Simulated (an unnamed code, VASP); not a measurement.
One calculation of Tc, two programs

INCAR

```
SYSTEM = Tc
  PREC = Accurate
  ENCUT = 520
  EDIFF = 1E-6
  ISMEAR = -1
  SIGMA = 0.08
  LREAL = .False.
  LASPH = .True.
  NELM = 80
  ALGO = Normal
  ISIF = 2
  LWAVE = .False.
  LCHARG = .False.
  NBANDS = 20
```

The input KPOINTS:

```
regular mesh
0
Gamma
  17 17 9
  0 0 0
```

Contents of POSCAR:

```
Tc
1.0
    2.7216103534      0.0000000000      0.0000000000
   -1.3608051767      2.3569837053      0.0000000000
    0.0000000000      0.0000000000      4.3684823321
Tc
2
Direct
    0.3333333333      0.6666666667      0.2500000000
    0.6666666667      0.3333333333      0.7500000000
```

Input for the unnamed code:

```yaml
crystal:
  lattice:
    - [2.7216103534, 0.0, 0.0]
    - [-1.3608051767, 2.3569837053, 0.0]
    - [0.0, 0.0, 4.3684823321]
  atoms:
    - { symbol: Tc, position: [0.3333333333, 0.6666666667, 0.25] }
    - { symbol: Tc, position: [0.6666666667, 0.3333333333, 0.75] }
kpoints:
  mp_grid: { grid: [17, 17, 9] }
  band_path:
    path:
      - [0.0, 0.0, 0.0]
      - [0.5, 0.0, 0.0]
      - [0.3333333333, 0.3333333333, 0.0]
      - [0.0, 0.0, 0.0]
      - [0.0, 0.0, 0.5]
      - [0.5, 0.0, 0.5]
      - [0.3333333333, 0.3333333333, 0.5]
      - [0.0, 0.0, 0.5]
      - [0.5, 0.0, 0.5]
    npoints: 5
scf:
  occupations: { method: fermi_dirac, width: 0.08 }
hamiltonian:
  xc: lda
  pseudopotentials: { kind: all_electron, lapw: { basis_error: 0.001 } }
output:
  forces: true
  stress: true
  eigenvalues: true
```

Change from the starting cell: volume scaled by 0.98.

Alike in both runs: task single point; functional LDA; k mesh 17 × 17 × 9; occupations fermi-dirac, width 0.08 eV; no spin polarisation.

|  | VASP | unnamed code |
| --- | --- | --- |
| version | VASP 6.6.1 | unnamed code |
| potentials or method | VASP PAW LDA potentials, release 64 (Tc_pv), cutoff 520 eV | all-electron LAPW, scalar-relativistic |

The unnamed code gave:

| Item | Value |
| --- | --- |
| pressure (GPa) | -5.6 |
| traceless stress, the component that is largest in VASP (GPa) | -1.12 |

Question: What did VASP give for the same quantities?

Answer: Pressure (GPa): -5.5; traceless stress, the component that is largest in VASP (GPa): -1.14.

LDA's correlation is that of Perdew and Zunger in VASP and of Perdew and Wang (1992) in the unnamed code. The unnamed code ran all-electron here, and VASP with PAW potentials.

Time and hardware:

- unnamed code: 45 s of wall time on 1 thread of an Intel Xeon Platinum 8375C (Ice Lake), started by `dft run input.yaml --threads 1 --pin off --max-ram 3072MiB --backend cpu --events-out ev --progress --plain --runs-dir out`.

Each time is that of a single run on a shared host, so it is rough. A run may also have computed things that aren't shown. The unnamed code was a development build.
